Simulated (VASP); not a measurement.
# HoNb2As3 (I4/mmm) in VASP: relaxation of cell and atoms with PBE

Aim: the relaxation of cell and atoms of HoNb2As3 with PBE.

Program: VASP 6.6.1. These are calculated values, not measurements. Logs are shortened: lines on timing, memory, paths and dates and some standing lists are left out, and cuts for length are marked.

## 1. The cell of the first run

It takes space group I4/mmm (No. 139, tetragonal). Conventional cell: a = 5.435 Å, b = 5.435 Å, c = 9.860 Å, α = 90.00°, β = 90.00°, γ = 90.00°. Within 3.9 Å of Ho (site symmetry 4/mmm) lie 8 As at 2.72 to 3.84 Å and 8 Nb at 3.67 Å. Within 3.3 Å of Nb (site symmetry -4m2) lie 2 As at 2.46 Å. Within 3.3 Å of As (site symmetry mmm) lie 2 Nb at 2.46 Å and 2 Ho at 2.72 Å and 2 As at 2.72 Å. As (site symmetry 4/mmm) has 4 As at 2.72 Å and 8 Nb at 3.67 Å and 4 Ho at 3.84 Å within 3.9 Å.

The cell was generated, and may not be a known phase.

## 2. Relaxation of cell and atoms, PBE

The input, INCAR:

```
SYSTEM = HoNb2As3
PREC = Accurate
ENCUT = 500
EDIFF = 1E-7
ISMEAR = 0
SIGMA = 0.1
LREAL = .FALSE.
LASPH = .TRUE.
NELM = 200
ALGO = Normal
ISIF = 3
LWAVE = .FALSE.
LCHARG = .FALSE.
GGA = PE
IBRION = 2
NSW = 100
EDIFFG = -0.01
GGA_COMPAT = .FALSE.
NELMIN = 4
LMAXMIX = 6
```

The input, KPOINTS:

```
Automatic mesh
0
G
  10 10 10
  0 0 0
```

The input, POSCAR:

```
HoNb2As3
1.0
   -2.7175633589      2.7175633589      4.9297845371
    2.7175633589     -2.7175633589      4.9297845371
    2.7175633589      2.7175633589     -4.9297845371
Ho Nb As
1 2 3
Direct
    0.5000000000      0.5000000000      0.0000000000
    0.7500000000      0.2500000000      0.5000000000
    0.2500000000      0.7500000000      0.5000000000
    0.5000000000      0.0000000000      0.5000000000
    0.0000000000      0.5000000000      0.5000000000
    0.0000000000      0.0000000000      0.0000000000
```

Potentials or basis: VASP PAW PBE potentials, release 64 (Ho_3, Nb_sv, As), 4f in core.

The run is started by

```sh
$ cat potpaw_PBE.64/Ho_3/POTCAR potpaw_PBE.64/Nb_sv/POTCAR potpaw_PBE.64/As/POTCAR > POTCAR
$ mpirun -np 1 vasp_std > vasp.out
```

OUTCAR:

```text
SYSTEM = HoNb2As3
   PREC = Accurate
   ENCUT = 500
   EDIFF = 1E-7
   ISMEAR = 0
   LREAL = .FALSE.
   LASPH = .TRUE.
   NELM = 200
   ISIF = 3
   GGA = PE
   IBRION = 2
   NSW = 100
   EDIFFG = -0.01
   NELMIN = 4

 ion  position               nearest neighbor table
   1  0.500  0.500  0.000-   4 2.72   5 2.72   4 2.72   5 2.72
   2  0.750  0.250  0.500-   4 2.46   5 2.46
   3  0.250  0.750  0.500-   4 2.46   5 2.46
   4  0.500  0.000  0.500-   2 2.46   3 2.46   1 2.72   6 2.72   1 2.72   6 2.72
   5  0.000  0.500  0.500-   2 2.46   3 2.46   1 2.72   6 2.72   6 2.72   1 2.72
   6  0.000  0.000  0.000-   4 2.72   5 2.72   5 2.72   4 2.72

  LATTYP: Found a body centered tetragonal cell.
 ALAT       =     5.4351267178
 C/A-ratio  =     1.8140458514

  Lattice vectors:

 A1 = (  -2.7175633589,   2.7175633589,   4.9297845371)
 A2 = (   2.7175633589,  -2.7175633589,   4.9297845371)
 A3 = (   2.7175633589,   2.7175633589,  -4.9297845371)

Analysis of symmetry for initial positions (statically):
=====================================================================
 Subroutine PRICEL returns:
 Original cell was already a primitive cell.

 Routine SETGRP: Setting up the symmetry group for a
 body centered tetragonal supercell.

 Subroutine GETGRP returns: Found 16 space group operations
 (whereof 16 operations were pure point group operations)
 out of a pool of 16 trial point group operations.

The static configuration has the point symmetry D_4h.

Analysis of symmetry for dynamics (positions and initial velocities):
=====================================================================
 Subroutine PRICEL returns:
 Original cell was already a primitive cell.

 Routine SETGRP: Setting up the symmetry group for a
 body centered tetragonal supercell.

 Subroutine GETGRP returns: Found 16 space group operations
 (whereof 16 operations were pure point group operations)
 out of a pool of 16 trial point group operations.

The dynamic configuration has the point symmetry D_4h.

 Subroutine INISYM returns: Found 16 space group operations
 (whereof 16 operations are pure point group operations),
 and found     1 'primitive' translations

----------------------------------------------------------------------------------------

                                     Primitive cell

  volume of cell :     145.6288

  direct lattice vectors                    reciprocal lattice vectors
    -2.717563359  2.717563359  4.929784537     0.000000000  0.183988351  0.101424311
     2.717563359 -2.717563359  4.929784537     0.183988351  0.000000000  0.101424311
     2.717563359  2.717563359 -4.929784537     0.183988351  0.183988351  0.000000000

  length of vectors
     6.250846087  6.250846087  6.250846087     0.210091894  0.210091894  0.260198821

  position of ions in fractional coordinates (direct lattice)
     0.500000000  0.500000000  0.000000000
     0.750000000  0.250000000  0.500000000
     0.250000000  0.750000000  0.500000000
     0.500000000  0.000000000  0.500000000
     0.000000000  0.500000000  0.500000000
     0.000000000  0.000000000  0.000000000

  ion indices of the primitive-cell ions
   primitive index   ion index
                 1           1
                 2           2
                 3           3
                 4           4
                 5           5
                 6           6

----------------------------------------------------------------------------------------

 KPOINTS: Automatic mesh

Automatic generation of k-mesh.
 Grid dimensions read from file:
 generate k-points for:   10   10   10

 Generating k-lattice:

  Cartesian coordinates                     Fractional coordinates (reciprocal lattice)
     0.000000000  0.018398835  0.010142431     0.100000000 -0.000000000  0.000000000
     0.018398835  0.000000000  0.010142431    -0.000000000  0.100000000  0.000000000
     0.018398835  0.018398835  0.000000000     0.000000000  0.000000000  0.100000000

  Length of vectors
     0.021009189  0.021009189  0.026019882

  Shift w.r.t. Gamma in fractional coordinates (k-lattice)
     0.000000000  0.000000000  0.000000000

 Subroutine IBZKPT returns following result:
 ===========================================

 Found    102 irreducible k-points:

 Following reciprocal coordinates:
            Coordinates               Weight
  0.000000  0.000000  0.000000      1.000000
  0.100000  0.000000  0.000000      8.000000
  0.200000  0.000000  0.000000      8.000000
  0.300000 -0.000000  0.000000      8.000000
  0.400000 -0.000000  0.000000      8.000000
  0.500000 -0.000000  0.000000      4.000000
[... 16 lines left out ...]
  0.300000  0.300000  0.000000      8.000000
  0.400000  0.300000  0.000000     16.000000
 [... further k-points ...]
   k-points           NKPTS =    102   k-points in BZ     NKDIM =    102   number of bands    NBANDS=     30
   number of dos      NEDOS =    301   number of ions     NIONS =      6
   total plane-waves  NPLWV = 110592
   dimension x,y,z NGX =    48 NGY =   48 NGZ =   48
   dimension x,y,z NGXF=    96 NGYF=   96 NGZF=   96
   ions per type =               1   2   3
   NGX,Y,Z   is equivalent  to a cutoff of  12.77, 12.77, 12.77 a.u.
   NGXF,Y,Z  is equivalent  to a cutoff of  25.53, 25.53, 25.53 a.u.
 SYSTEM =  HoNb2As3
   PREC   = accura    normal or accurate (medium, high low for compatibility)
   ISTART =      0    job   : 0-new  1-cont  2-samecut
   ICHARG =      2    charge: 1-file 2-atom 10-const
   ISPIN  =      1    spin polarized calculation?
   LNONCOLLINEAR =      F non collinear calculations
   LSORBIT =      F    spin-orbit coupling
   LASPH  =      T    aspherical Exc in radial PAW
   ENCUT  =  500.0 eV  36.75 Ry    6.06 a.u.  11.40 11.40 11.40*2*pi/ulx,y,z
   NELM   =    200;   NELMIN=  4; NELMDL= -5     # of ELM steps
   EDIFF  = 0.1E-06   stopping-criterion for ELM
   LREAL  =      F    real-space projection
   EDIFFG = -.1E-01   stopping-criterion for IOM
   NSW    =    100    number of steps for IOM
   IBRION =      2    ionic relax: 0-MD 1-quasi-New 2-CG
   NFREE  =      1    steps in history (QN), initial steepest desc. (CG)
   ISIF   =      3    stress and relaxation
   ISYM   =      2    0-nonsym 1-usesym 2-fastsym
   POTIM  = 0.5000    time-step for ionic-motion
   TEBEG  =    0.0;   TEEND  =   0.0 temperature during run
   PSTRESS=    0.0 pullay stress
   NELECT =      50.0000    total number of electrons
   NUPDOWN=      -1.0000    fix difference up-down
   EMIN   =  10.00;   EMAX   =-10.00  energy-range for DOS
   EFERMI =   0.00;   METHOD = LEGACY
   ISMEAR =     0;   SIGMA  =   0.10  broadening in eV -4-tet -1-fermi 0-gaus
   EFERMI_NEDOS =   21; number of points for ismear=-14 and -15
   IALGO  =     38    algorithm
   IMIX   =      4    mixing-type and parameters
     AMIX     =   0.40;   BMIX     =  1.00
     AMIX_MAG =   1.60;   BMIX_MAG =  1.00
  volume/ion in A,a.u.               =      24.27       163.79
  Fermi-wavevector in a.u.,A,eV,Ry     =   1.146346  2.166280 17.879542  1.314109
  Thomas-Fermi vector in A             =   2.283031
   LORBIT       =      0    0 simple, 1 ext, 2 COOP (PROOUT), +10 PAW based schemes
   GGA     = PE    functional components
   LHFCALC =     F    Hartree Fock is set to
   AEXX    =    0.0000 exact exchange contribution
   IVDW    =     0    specifies the selected vdW correction
   LEPSILON=     F    determine dielectric tensor
   LRPA    =     F    only Hartree local field effects (RPA)
 conjugate gradient relaxation of ions
 non-spin polarized calculation
 Gauss-broadening in eV      SIGMA  =   0.10
  energy-cutoff  :      500.00
  volume of cell :      145.63
 maximum number of plane-waves:      3720
 NGX is ok and might be reduce to    48

--------------------------------------- Ionic step        1  -------------------------------------------

 number of electron      49.9999997 magnetization

 Free energy of the ion-electron system (eV)
  ---------------------------------------------------
  ext. energy  EPLUGINS =         0.00000000
  ---------------------------------------------------
  free energy    TOTEN  =       -36.40254505 eV

  energy without entropy =      -36.39144678  energy(sigma->0) =      -36.39699592

------------------------ aborting loop because EDIFF is reached ----------------------------------------

  FORCE on cell =-STRESS in cart. coord.  units (eV):
  Direction    XX          YY          ZZ          XY          YZ          ZX
  --------------------------------------------------------------------------------------
  -------------------------------------------------------------------------------------
  Total       -0.2617120     -0.2617120      0.8520017      0.0000000      0.0000000      0.0000000
  in kB       -2.8793002     -2.8793002      9.3735424      0.0000000      0.0000000      0.0000000
  external PRESSURE =       1.2049807 kB  Pullay stress =       0.0000000 kB
[... 145 lines left out ...]
  energy  without entropy=      -36.3930068843  energy(sigma->0) =      -36.39862791

--------------------------------------- Ionic step        5  -------------------------------------------

 number of electron      49.9999997 magnetization

 Free energy of the ion-electron system (eV)
  ---------------------------------------------------
  ext. energy  EPLUGINS =         0.00000000
  ---------------------------------------------------
  free energy    TOTEN  =       -36.40426957 eV

  energy without entropy =      -36.39302181  energy(sigma->0) =      -36.39864569

 E-fermi :   5.4076     XC(G=0): -10.1820

 val. band max:        5.4015095124   @ k =   0.5000   0.3000   0.1000
 cond. band min:       5.4123824284   @ k =  -0.4000   0.4000   0.2000
 fundamental gap:      0.0108729159
 Fermi energy:         5.4076036442

 k-point     1 :       0.0000    0.0000    0.0000
  band No.  band energies     occupation
      1     -50.0055      2.00000
      2     -50.0020      2.00000
      3     -26.0669      2.00000
      4     -26.0669      2.00000
      5     -26.0552      2.00000
      6     -26.0486      2.00000
[... 781 lines left out ...]
     29       6.6483      0.00000
     30       6.8332      0.00000

 [... further k-points ...]

------------------------ aborting loop because EDIFF is reached ----------------------------------------

  FORCE on cell =-STRESS in cart. coord.  units (eV):
  Direction    XX          YY          ZZ          XY          YZ          ZX
  --------------------------------------------------------------------------------------
  -------------------------------------------------------------------------------------
  Total        0.0031908      0.0031908      0.0021206      0.0000000      0.0000000      0.0000000
  in kB        0.0351232      0.0351232      0.0233430      0.0000000      0.0000000      0.0000000
  external PRESSURE =       0.0311965 kB  Pullay stress =       0.0000000 kB
[... 21 lines left out ...]
  FREE ENERGIE OF THE ION-ELECTRON SYSTEM (eV)
  ---------------------------------------------------
  free  energy   TOTEN  =       -36.4042695717 eV

  energy  without entropy=      -36.3930218113  energy(sigma->0) =      -36.39864569

 reached required accuracy - stopping structural energy minimisation
```

Wall time 22 min (1 thread of AMD EPYC 9R45 (Zen 5), shared host); peak memory 0.61 GiB.

What came out:

```
Free energy                           : -36.4043 eV
Relaxed volume                        : 24.26 Å³/atom
Relaxed cell                          : a = 6.258 Å, b = 6.258 Å, c = 6.258 Å, α = 128.62°, β = 128.62°, γ = 75.62°
Space group after relaxing (to 0.1 Å) : I4/mmm (No. 139)
Energy gained by relaxing             : 0.3 meV/atom
Ionic steps                           : 5
Pressure after relaxing               : 0.0 GPa
Band gap on the k mesh                : zero (bands 25 and 26 overlap by 0.26 eV)
```

Step by step:
```csv
step,energy change (eV),largest force (eV/Å),pressure (GPa),volume (Å³)
1,0.0000,0.0000,0.12,145.63
2,0.0004,0.0000,-0.41,146.01
3,-0.0016,0.0000,-0.13,145.81
4,-0.0017,0.0000,0.06,145.45
5,-0.0017,0.0000,0.00,145.55
```

Final structure:
```yaml
crystal:
  lattice:
    - [-2.71278, 2.71278, 4.94456]
    - [2.71278, -2.71278, 4.94456]
    - [2.71278, 2.71278, -4.94456]
  atoms:
    - { symbol: Ho, position: [0.50000, 0.50000, 0.00000] }
    - { symbol: Nb, position: [0.75000, 0.25000, 0.50000] }
    - { symbol: Nb, position: [0.25000, 0.75000, 0.50000] }
    - { symbol: As, position: [0.50000, 0.00000, 0.50000] }
    - { symbol: As, position: [0.00000, 0.50000, 0.50000] }
    - { symbol: As, position: [0.00000, 0.00000, 0.00000] }
```

Levels at points of the mesh, in eV from the Fermi level:
```
           k point  band 22  band 23  band 24  band 25  band 26  band 27  band 28  band 29
(0.00, 0.00, 0.00)    -1.32    -1.16    -0.20    -0.20     0.78     0.78     1.13     1.60
(0.50, 0.00, 0.00)    -0.77    -0.72    -0.69    -0.15     0.09     0.39     0.57     0.91
(0.50, 0.50, 0.00)    -1.33    -1.14    -0.63    -0.55     0.19     0.37     0.38     0.53
(0.50, 0.50, 0.50)    -1.25    -1.11    -0.97    -0.69     0.81     0.99     1.24     1.49
```

Caveat: spin-orbit coupling is left out, which moves the levels of the heavy elements; the 4f electrons are frozen in the core, so they carry no moment and show no levels. Spin polarisation is off, so any magnetic state and its effect on volume and gap are missing.
